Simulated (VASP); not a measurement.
# NaH (P6_3/mmc) in VASP: a series of runs

NaH is run at these levels: LDA, PBEsol, PBE, r2SCAN; tasks: single point.

Program: VASP 6.6.1. These are calculated values, not measurements. Logs are shortened: lines on timing, memory, paths and dates and some standing lists are left out, and cuts for length are marked.

### Step 1. The cell of the first run

The structure is hexagonal, space group P6_3/mmc (No. 194). The conventional cell has a = 3.953 Å, b = 3.953 Å, c = 4.828 Å, α = 90.00°, β = 90.00°, γ = 120.00°. Within 3.0 Å of Na (site symmetry -6m2) lie 5 H at 2.28 to 2.41 Å. Within 3.0 Å of H (site symmetry -6m2) lie 5 Na at 2.28 to 2.41 Å.

### Step 2. Single point, LDA

The input, INCAR:

```
SYSTEM = NaH
PREC = Accurate
ENCUT = 500
EDIFF = 1E-6
ISMEAR = 0
SIGMA = 0.01
LREAL = .False.
LASPH = .True.
NELM = 120
ALGO = Normal
ISIF = 2
LWAVE = .False.
LCHARG = .False.
GGA = CA
NBANDS = 16
GGA_COMPAT = .False.
```

The input, KPOINTS:

```
Automatic mesh
0
Gamma
  3 3 2
  0 0 0
```

The input, POSCAR:

```
NaH
1.0
    3.9532815480      0.0000000000      0.0000000000
   -1.9766407740      3.4236422489      0.0000000000
    0.0000000000      0.0000000000      4.8282923038
Na H
2 2
Direct
    0.3333333333      0.6666666667     -0.0624996820
    0.6666666667      0.3333333333      0.4375003180
    0.3333333333      0.6666666667      0.4374996820
    0.6666666667      0.3333333333      0.9374996820
```

Potentials or basis: VASP PAW LDA potentials, release 64 (Na_pv, H).

Started as:

```sh
> cat potpaw_LDA.64/Na_pv/POTCAR potpaw_LDA.64/H/POTCAR > POTCAR
> mpirun -np 1 vasp_std > vasp.out
```

OUTCAR:

```text
SYSTEM = NaH
   PREC = Accurate
   ENCUT = 500
   EDIFF = 1E-6
   ISMEAR = 0
   LREAL = .False.
   LASPH = .True.
   NELM = 120
   ISIF = 2
   GGA = CA

 ion  position               nearest neighbor table
   1  0.333  0.667  0.938-
   2  0.667  0.333  0.438-
   3  0.333  0.667  0.437-
   4  0.667  0.333  0.937-

  LATTYP: Found a hexagonal cell.
 ALAT       =     3.9532815480
 C/A-ratio  =     1.2213378291

  Lattice vectors:

 A1 = (   3.9532815480,   0.0000000000,   0.0000000000)
 A2 = (  -1.9766407740,   3.4236422489,   0.0000000000)
 A3 = (   0.0000000000,   0.0000000000,   4.8282923038)

Analysis of symmetry for initial positions (statically):
=====================================================================
 Subroutine PRICEL returns:
 Original cell was already a primitive cell.

 Routine SETGRP: Setting up the symmetry group for a
 hexagonal supercell.

 Subroutine GETGRP returns: Found 24 space group operations
 (whereof  6 operations were pure point group operations)
 out of a pool of 24 trial point group operations.

The static configuration has the point symmetry C_3v.
 The point group associated with its full space group is D_6h.

Analysis of symmetry for dynamics (positions and initial velocities):
=====================================================================
 Subroutine PRICEL returns:
 Original cell was already a primitive cell.

 Routine SETGRP: Setting up the symmetry group for a
 hexagonal supercell.

 Subroutine GETGRP returns: Found 24 space group operations
 (whereof  6 operations were pure point group operations)
 out of a pool of 24 trial point group operations.

The dynamic configuration has the point symmetry C_3v.
 The point group associated with its full space group is D_6h.

 Subroutine INISYM returns: Found 24 space group operations
 (whereof  6 operations are pure point group operations),
 and found     1 'primitive' translations

----------------------------------------------------------------------------------------

                                     Primitive cell

  volume of cell :      65.3491

  direct lattice vectors                    reciprocal lattice vectors
     3.953281548  0.000000000  0.000000000     0.252954410  0.146043296  0.000000000
    -1.976640774  3.423642249  0.000000000     0.000000000  0.292086593  0.000000000
     0.000000000  0.000000000  4.828292304     0.000000000  0.000000000  0.207112564

  length of vectors
     3.953281548  3.953281548  4.828292304     0.292086593  0.292086593  0.207112564

  position of ions in fractional coordinates (direct lattice)
     0.333333333  0.666666667  0.937500318
     0.666666667  0.333333333  0.437500318
     0.333333333  0.666666667  0.437499682
     0.666666667  0.333333333  0.937499682

  ion indices of the primitive-cell ions
   primitive index   ion index
                 1           1
                 2           2
                 3           3
                 4           4

----------------------------------------------------------------------------------------

 KPOINTS: Automatic mesh

Automatic generation of k-mesh.
 Grid dimensions read from file:
 generate k-points for:    3    3    2

 Generating k-lattice:

  Cartesian coordinates                     Fractional coordinates (reciprocal lattice)
     0.084318137  0.048681099  0.000000000     0.333333333 -0.000000000  0.000000000
     0.000000000  0.097362198  0.000000000     0.000000000  0.333333333  0.000000000
     0.000000000  0.000000000  0.103556282     0.000000000  0.000000000  0.500000000

  Length of vectors
     0.097362198  0.097362198  0.103556282

  Shift w.r.t. Gamma in fractional coordinates (k-lattice)
     0.000000000  0.000000000  0.000000000

 Subroutine IBZKPT returns following result:
 ===========================================

 Found      6 irreducible k-points:

 Following reciprocal coordinates:
            Coordinates               Weight
  0.000000  0.000000  0.000000      1.000000
  0.333333 -0.000000  0.000000      6.000000
  0.333333  0.333333  0.000000      2.000000
  0.000000  0.000000  0.500000      1.000000
  0.333333 -0.000000  0.500000      6.000000
  0.333333  0.333333  0.500000      2.000000
   k-points           NKPTS =      6   k-points in BZ     NKDIM =      6   number of bands    NBANDS=     16
   number of dos      NEDOS =    301   number of ions     NIONS =      4
   total plane-waves  NPLWV =  32400
   dimension x,y,z NGX =    30 NGY =   30 NGZ =   36
   dimension x,y,z NGXF=    60 NGYF=   60 NGZF=   72
   ions per type =               2   2
   NGX,Y,Z   is equivalent  to a cutoff of  12.62, 12.62, 12.40 a.u.
   NGXF,Y,Z  is equivalent  to a cutoff of  25.23, 25.23, 24.79 a.u.
 SYSTEM =  NaH
   PREC   = accura    normal or accurate (medium, high low for compatibility)
   ISTART =      0    job   : 0-new  1-cont  2-samecut
   ICHARG =      2    charge: 1-file 2-atom 10-const
   ISPIN  =      1    spin polarized calculation?
   LNONCOLLINEAR =      F non collinear calculations
   LSORBIT =      F    spin-orbit coupling
   LASPH  =      T    aspherical Exc in radial PAW
   ENCUT  =  500.0 eV  36.75 Ry    6.06 a.u.   7.21  7.21  8.80*2*pi/ulx,y,z
   NELM   =    120;   NELMIN=  2; NELMDL= -5     # of ELM steps
   EDIFF  = 0.1E-05   stopping-criterion for ELM
   LREAL  =      F    real-space projection
   EDIFFG = 0.1E-04   stopping-criterion for IOM
   NSW    =      0    number of steps for IOM
   IBRION =     -1    ionic relax: 0-MD 1-quasi-New 2-CG
   NFREE  =      0    steps in history (QN), initial steepest desc. (CG)
   ISIF   =      2    stress and relaxation
   ISYM   =      2    0-nonsym 1-usesym 2-fastsym
   POTIM  = 0.5000    time-step for ionic-motion
   TEBEG  =    0.0;   TEEND  =   0.0 temperature during run
   PSTRESS=    0.0 pullay stress
   NELECT =      16.0000    total number of electrons
   NUPDOWN=      -1.0000    fix difference up-down
   EMIN   =  10.00;   EMAX   =-10.00  energy-range for DOS
   EFERMI =   0.00;   METHOD = LEGACY
   ISMEAR =     0;   SIGMA  =   0.01  broadening in eV -4-tet -1-fermi 0-gaus
   EFERMI_NEDOS =   21; number of points for ismear=-14 and -15
   IALGO  =     38    algorithm
   IMIX   =      4    mixing-type and parameters
     AMIX     =   0.40;   BMIX     =  1.00
     AMIX_MAG =   1.60;   BMIX_MAG =  1.00
  volume/ion in A,a.u.               =      16.34       110.25
  Fermi-wavevector in a.u.,A,eV,Ry     =   1.024161  1.935384 14.271231  1.048906
  Thomas-Fermi vector in A             =   2.157933
   LORBIT       =      0    0 simple, 1 ext, 2 COOP (PROOUT), +10 PAW based schemes
   GGA     = CA    functional components
   LHFCALC =     F    Hartree Fock is set to
   AEXX    =    0.0000 exact exchange contribution
   IVDW    =     0    specifies the selected vdW correction
   LEPSILON=     F    determine dielectric tensor
   LRPA    =     F    only Hartree local field effects (RPA)
 non-spin polarized calculation
 Gauss-broadening in eV      SIGMA  =   0.01
  energy-cutoff  :      500.00
  volume of cell :       65.35
 maximum number of plane-waves:      1683
 NGX is ok and might be reduce to    30
   NGX = 15   NGY = 15   NGZ = 17

 number of electron      16.0000032 magnetization

 Free energy of the ion-electron system (eV)
  ---------------------------------------------------
  ext. energy  EPLUGINS =         0.00000000
  ---------------------------------------------------
  free energy    TOTEN  =       -10.62398918 eV

  energy without entropy =      -10.62398918  energy(sigma->0) =      -10.62398918

 E-fermi :  -1.4601     XC(G=0):  -7.5794

 val. band max:       -1.5499708283   @ k =   0.0000   0.0000   0.0000
 cond. band min:       1.4458581475   @ k =   0.3333   0.3333   0.0000
 fundamental gap:      2.9958289759
 Fermi energy:        -1.4601112717

 k-point     1 :       0.0000    0.0000    0.0000
  band No.  band energies     occupation
      1     -23.9265      2.00000
      2     -23.8857      2.00000
      3     -23.8857      2.00000
      4     -23.8563      2.00000
      5     -23.8563      2.00000
      6     -23.8359      2.00000
[... 8 lines left out ...]
     15       8.7975      0.00000
     16      13.5227      0.00000

 k-point     2 :       0.3333   -0.0000    0.0000
  band No.  band energies     occupation
      1     -23.9058      2.00000
      2     -23.8981      2.00000
      3     -23.8940      2.00000
      4     -23.8734      2.00000
      5     -23.8546      2.00000
      6     -23.8536      2.00000
[... 8 lines left out ...]
     15      10.3276      0.00000
     16      11.4707      0.00000

 k-point     3 :       0.3333    0.3333    0.0000
  band No.  band energies     occupation
      1     -23.9078      2.00000
      2     -23.8862      2.00000
      3     -23.8862      2.00000
      4     -23.8789      2.00000
      5     -23.8789      2.00000
      6     -23.8578      2.00000
[... 8 lines left out ...]
     15       7.5628      0.00000
     16      12.6341      0.00000

 k-point     4 :       0.0000    0.0000    0.5000
  band No.  band energies     occupation
      1     -23.8838      2.00000
      2     -23.8838      2.00000
      3     -23.8710      2.00000
      4     -23.8710      2.00000
      5     -23.8710      2.00000
      6     -23.8710      2.00000
[... 8 lines left out ...]
     15      10.6139      0.00000
     16      10.6139      0.00000

 k-point     5 :       0.3333   -0.0000    0.5000
  band No.  band energies     occupation
      1     -23.9162      2.00000
      2     -23.9162      2.00000
      3     -23.8743      2.00000
      4     -23.8743      2.00000
      5     -23.8513      2.00000
      6     -23.8513      2.00000
[... 8 lines left out ...]
     15      11.4780      0.00000
     16      11.4780      0.00000

 k-point     6 :       0.3333    0.3333    0.5000
  band No.  band energies     occupation
      1     -23.9229      2.00000
      2     -23.9229      2.00000
      3     -23.8828      2.00000
      4     -23.8828      2.00000
      5     -23.8440      2.00000
      6     -23.8440      2.00000
[... 8 lines left out ...]
     15      12.7861      0.00000
     16      12.7861      0.00000

------------------------ aborting loop because EDIFF is reached ----------------------------------------

  FORCE on cell =-STRESS in cart. coord.  units (eV):
  Direction    XX          YY          ZZ          XY          YZ          ZX
  --------------------------------------------------------------------------------------
  -------------------------------------------------------------------------------------
  Total       -0.5385050     -0.5385050     -0.6199239      0.0000000      0.0000000      0.0000000
  in kB      -13.2026352    -13.2026352    -15.1988007      0.0000000      0.0000000      0.0000000
  external PRESSURE =     -13.8680237 kB  Pullay stress =       0.0000000 kB

 VOLUME and BASIS-vectors are now :
 -----------------------------------------------------------------------------
  energy-cutoff  :      500.00
  volume of cell :       65.35
      direct lattice vectors                 reciprocal lattice vectors
     3.953281548  0.000000000  0.000000000     0.252954410  0.146043296  0.000000000
    -1.976640774  3.423642249  0.000000000     0.000000000  0.292086593  0.000000000
     0.000000000  0.000000000  4.828292304     0.000000000  0.000000000  0.207112564

 POSITION                                       TOTAL-FORCE (eV/Angst)
 -----------------------------------------------------------------------------------
     -0.00000      2.28243      4.52653         0.000000      0.000000     -0.000000
      1.97664      1.14121      2.11238         0.000000     -0.000000     -0.000000
     -0.00000      2.28243      2.11238        -0.000000      0.000000     -0.000000
      1.97664      1.14121      4.52652        -0.000000      0.000000      0.000000
 -----------------------------------------------------------------------------------
    total drift:                               -0.000000      0.000000      0.000229

  FREE ENERGIE OF THE ION-ELECTRON SYSTEM (eV)
  ---------------------------------------------------
  free  energy   TOTEN  =       -10.6239891823 eV

  energy  without entropy=      -10.6239891823  energy(sigma->0) =      -10.62398918
```

It took 9.6 s on 1 thread of Intel Xeon 8259CL, shared host; peak memory 0.14 GiB.

Results:

```
Free energy            : -10.6240 eV
Pressure               : -1.4 GPa
Band gap on the k mesh : 3.00 eV (least direct gap 3.95 eV)
```

Levels at points of the mesh, in eV from the valence-band top:
```
           k point  band 5  band 6  band 7  band 8  band 9  band 10  band 11  band 12
(0.00, 0.00, 0.00)  -22.31  -22.29   -3.50    0.00    4.57     7.85     9.97     9.97
(0.00, 0.00, 0.50)  -22.32  -22.32   -2.14   -2.14    6.80     6.80    10.77    10.77
```

Caveat: the k points lie up to 0.65 Å⁻¹ apart; the structure was generated, so it needn't be the stable form of NaH.

### Step 3. Single point, PBEsol

The input, INCAR:

```
SYSTEM = NaH
PREC = Accurate ; ENCUT = 500
EDIFF = 1E-6 ; ISMEAR = 0
SIGMA = 0.01 ; LREAL = .False.
LASPH = .True. ; NELM = 120
ALGO = Normal ; ISIF = 2
LWAVE = .False. ; LCHARG = .False.
GGA = PS ; NBANDS = 16
GGA_COMPAT = .False.
```

The input, KPOINTS:

```
regular mesh
0
Gamma
  6 6 2
  0 0 0
```

POSCAR is that of step 2.

Potentials or basis: VASP PAW PBE potentials, release 64 (Na_pv, H).

Started as:

```sh
> cat potpaw_PBE.64/Na_pv/POTCAR potpaw_PBE.64/H/POTCAR > POTCAR
> mpirun -np 1 vasp_std > vasp.out
```

OUTCAR:

```text
SYSTEM = NaH
   PREC = Accurate
   ENCUT = 500
   EDIFF = 1E-6
   ISMEAR = 0
   LREAL = .False.
   LASPH = .True.
   NELM = 120
   ISIF = 2
   GGA = PS

 ion  position               nearest neighbor table
   1  0.333  0.667  0.938-
   2  0.667  0.333  0.438-
   3  0.333  0.667  0.437-
   4  0.667  0.333  0.937-

  LATTYP: Found a hexagonal cell.
 ALAT       =     3.9532815480
 C/A-ratio  =     1.2213378291

  Lattice vectors:

 A1 = (   3.9532815480,   0.0000000000,   0.0000000000)
 A2 = (  -1.9766407740,   3.4236422489,   0.0000000000)
 A3 = (   0.0000000000,   0.0000000000,   4.8282923038)

Analysis of symmetry for initial positions (statically):
=====================================================================
 Subroutine PRICEL returns:
 Original cell was already a primitive cell.

 Routine SETGRP: Setting up the symmetry group for a
 hexagonal supercell.

 Subroutine GETGRP returns: Found 24 space group operations
 (whereof  6 operations were pure point group operations)
 out of a pool of 24 trial point group operations.

[... 159 lines left out ...]

 val. band max:       -1.4018301075   @ k =   0.1667   0.0000   0.0000
 cond. band min:       1.6674888746   @ k =   0.3333   0.3333   0.0000
 fundamental gap:      3.0693189821
 Fermi energy:        -1.2632802812

 k-point     1 :       0.0000    0.0000    0.0000
  band No.  band energies     occupation
      1     -23.6211      2.00000
      2     -23.5810      2.00000
      3     -23.5810      2.00000
      4     -23.5520      2.00000
      5     -23.5520      2.00000
      6     -23.5320      2.00000
[... 243 lines left out ...]
      3     -23.5780      2.00000
      4     -23.5780      2.00000
      5     -23.5400      2.00000
      6     -23.5400      2.00000
[... 8 lines left out ...]
     15      13.0581      0.00000
     16      13.0581      0.00000

------------------------ aborting loop because EDIFF is reached ----------------------------------------

  FORCE on cell =-STRESS in cart. coord.  units (eV):
  Direction    XX          YY          ZZ          XY          YZ          ZX
  --------------------------------------------------------------------------------------
  -------------------------------------------------------------------------------------
  Total       -0.0398492     -0.0398492     -0.0734891     -0.0000000      0.0000000      0.0000000
  in kB       -0.9769909     -0.9769909     -1.8017461     -0.0000000      0.0000000      0.0000000
  external PRESSURE =      -1.2519093 kB  Pullay stress =       0.0000000 kB

 VOLUME and BASIS-vectors are now :
 -----------------------------------------------------------------------------
  energy-cutoff  :      500.00
  volume of cell :       65.35
      direct lattice vectors                 reciprocal lattice vectors
     3.953281548  0.000000000  0.000000000     0.252954410  0.146043296  0.000000000
    -1.976640774  3.423642249  0.000000000     0.000000000  0.292086593  0.000000000
     0.000000000  0.000000000  4.828292304     0.000000000  0.000000000  0.207112564

 POSITION                                       TOTAL-FORCE (eV/Angst)
 -----------------------------------------------------------------------------------
     -0.00000      2.28243      4.52653         0.000000      0.000000      0.000000
      1.97664      1.14121      2.11238        -0.000000     -0.000000      0.000000
     -0.00000      2.28243      2.11238         0.000000      0.000000     -0.000000
      1.97664      1.14121      4.52652        -0.000000      0.000000     -0.000000
 -----------------------------------------------------------------------------------
    total drift:                               -0.000000      0.000000      0.000232

  FREE ENERGIE OF THE ION-ELECTRON SYSTEM (eV)
  ---------------------------------------------------
  free  energy   TOTEN  =       -10.0249894851 eV

  energy  without entropy=      -10.0249894851  energy(sigma->0) =      -10.02498949
```

OSZICAR:

```text
N       E                     dE             d eps       ncg     rms          rms(c)
DAV:   1     0.112777349976E+03    0.11278E+03   -0.82696E+03   448   0.101E+03
DAV:   2    -0.480900919579E+01   -0.11759E+03   -0.11323E+03   464   0.292E+02
DAV:   3    -0.108872245613E+02   -0.60782E+01   -0.60627E+01   600   0.700E+01
DAV:   4    -0.109666810177E+02   -0.79456E-01   -0.79454E-01   544   0.901E+00
DAV:   5    -0.109680282857E+02   -0.13473E-02   -0.13473E-02   568   0.115E+00    0.447E+00
DAV:   6    -0.102103201832E+02    0.75771E+00   -0.29832E-01   616   0.421E+00    0.205E+00
DAV:   7    -0.100111295936E+02    0.19919E+00   -0.35857E-01   584   0.296E+00    0.522E-01
DAV:   8    -0.100244259667E+02   -0.13296E-01   -0.28350E-02   472   0.158E+00    0.125E-01
DAV:   9    -0.100250009442E+02   -0.57498E-03   -0.31685E-03   512   0.579E-01    0.444E-02
DAV:  10    -0.100249557401E+02    0.45204E-04   -0.20914E-04   504   0.101E-01    0.125E-02
DAV:  11    -0.100249943092E+02   -0.38569E-04   -0.33520E-05   472   0.366E-02    0.131E-02
DAV:  12    -0.100249893944E+02    0.49148E-05   -0.46891E-06   544   0.119E-02    0.185E-03
DAV:  13    -0.100249894851E+02   -0.90679E-07   -0.80521E-07   456   0.435E-03
   1 F= -.10024989E+02 E0= -.10024989E+02  d E =-.201762E-86
```

stdout:

```text
POSCAR found type information on POSCAR NaH
 POSCAR found :  2 types and       4 ions
 scaLAPACK will be used
 -----------------------------------------------------------------------------
|                                                                             |
|                                                                             |
|     You enforced a specific xc type in the INCAR file but a different       |
|     I HOPE YOU KNOW WHAT YOU ARE DOING!                                     |
|                                                                             |
 -----------------------------------------------------------------------------

 LDA part: xc-table for (Slater+PW92), standard interpolation
 POSCAR, INCAR and KPOINTS ok, starting setup
 FFT: planning ... GRIDC
 FFT: planning ... GRID_SOFT
 FFT: planning ... GRID
 WAVECAR not read
 entering main loop
```

It took 24 s on 1 thread of Intel Xeon 8259CL, shared host; peak memory 0.17 GiB.

What came out:

```
Free energy            : -10.0250 eV
Pressure               : -0.1 GPa
Band gap on the k mesh : 3.07 eV (least direct gap 4.02 eV)
```

Stress tensor (GPa, compression positive):
```
-0.10  0.00  0.00
 0.00 -0.10  0.00
 0.00  0.00 -0.18
```

Caveat: the k points lie up to 0.65 Å⁻¹ apart; the structure was generated, so it needn't be the stable form of NaH; the PAW data sets were made with another functional, which shifts forces and pressure a little.

[end of part 1 of 2]
